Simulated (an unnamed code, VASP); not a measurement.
Li4HgS3 in VASP and in the unnamed code

```
Li Hg S
1.0
     4.00510    0.00000    0.00000
    -2.00255    3.46852    0.00000
     0.00000    0.00000   10.25311
Li Hg S
4 1 3
Cartesian
  0.0000 0.0000 10.2157
  2.0025 1.1562 4.6441
  0.0000 0.0000 6.9137
  2.0025 1.1562 8.7680
  0.0000 2.3123 2.4989
  2.0025 1.1562 1.1265
  0.0000 2.3123 4.9785
  0.0000 2.3123 8.3059
```

Alike in both runs: functional PBE; k mesh 12 × 12 × 4; occupations gaussian, width 0.02 eV; no spin polarisation.

The unnamed code relaxed the structure, and its values are those at the end. VASP's run is a single point on that final structure, the one shown.

|  | VASP | unnamed code |
| --- | --- | --- |
| version | VASP 6.6.1 | unnamed code |
| potentials or method | VASP PAW PBE potentials, release 64 (Li_sv, Hg, S) | scalar-relativistic, plane waves, PAW |
| plane-wave cutoff (eV) | 520 | 420 |
| valence electrons in the cell | 42 | 50 |

The unnamed code gave:

- gap on the k mesh at the Fermi level (eV): 1.18
- least direct gap on the mesh (eV): 1.29
- rms of the force components (eV/Å): 0.002

Q: What did VASP give for the same quantities?

A: gap on the k mesh at the Fermi level (eV): 1.20; least direct gap on the mesh (eV): 1.30; rms of the force components (eV/Å): 0.011.

VASP's potentials hold 42 valence electrons a cell and the unnamed code's 50, so a difference there can come from the potentials and not from the codes.

Neither program's run includes spin-orbit coupling. Noted on VASP's run: the cutoff is under 1.25 times that of the potentials, so the pressure is a little rough.

Time and hardware:

- unnamed code: 7.8 min of wall time on 1 thread of an Intel Xeon at 2.5 GHz (Skylake/Cascade Lake), started by `dft run input.yaml --threads 1 --pin off --max-ram 2560MiB --backend cpu --events-out ev --progress --plain --runs-dir out`.

Each run was timed once on a host shared with other jobs, which can slow it. The unnamed code's time covers its whole relaxation, of 9 steps. The unnamed code was a development build. These times show the scale of the cost.
